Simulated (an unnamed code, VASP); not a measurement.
**HfCl5 in VASP and in the unnamed code**

```
Hf Cl
1.0
     3.28829    1.89850    4.42572
    -3.28829    1.89850    4.42572
     0.00000   -3.79699    4.42572
Hf Cl
1 5
Direct
  0.50000 0.50000 0.50000
  0.00000 0.00000 0.50000
  0.50000 0.00000 0.00000
  0.00000 0.50000 0.00000
  0.32399 0.32399 0.32399
  0.67601 0.67601 0.67601
```

Alike in both runs: task single point; functional PBE; k mesh 3 × 3 × 3; occupations gaussian, width 0.1 eV; no spin polarisation.

```csv
,VASP,unnamed code
version,VASP 6.6.1,unnamed code
potentials or method,"VASP PAW PBE potentials, release 64 (Hf_pv, Cl)","scalar-relativistic, plane waves, PAW"
plane-wave cutoff (eV),520,420
valence electrons in the cell,45,61
```

|  | VASP | unnamed code | unnamed code less VASP |
| --- | --- | --- | --- |
| gap on the k mesh at the Fermi level (eV) | none | none | - |
| pressure (GPa) | -1.8 | -1.5 | +0.29 |
| traceless stress, the component that is largest in VASP (GPa) | 5.85 | 6.17 | +0.321 |
| rms of the force components (eV/Å) | 0.752 | 0.714 | -0.0383 |

Atom by atom the forces differ by 0.038 eV/Å (rms over components). A gap of «none» marks a metal or a gap that the smearing closes. The functional is the same, so the differences come from potentials, cutoffs and numerics. VASP's potentials hold 45 valence electrons a cell and the unnamed code's 61, so a difference there can come from the potentials and not from the codes.

The k mesh is coarse, so the values compare programs but aren't converged. Spin-orbit coupling is off throughout.

How long it took:

|  | VASP | unnamed code |
| --- | --- | --- |
| wall time | not given | 8.8 s |
| run on | 1 core | 1 thread |
| processor | AMD EPYC 7R43 (Zen 3) | AMD EPYC (Zen 3) |
| launch command | `mpirun -np 1 vasp_std > vasp.out` | `dft run input.yaml --threads 1 --pin off --max-ram 2560MiB --backend cpu --events-out ev --progress --plain --runs-dir out` |

Each run was timed once on a host shared with other jobs, which can slow it. A run may also have computed things that aren't shown. The unnamed code was a development build. These times show the scale of the cost.
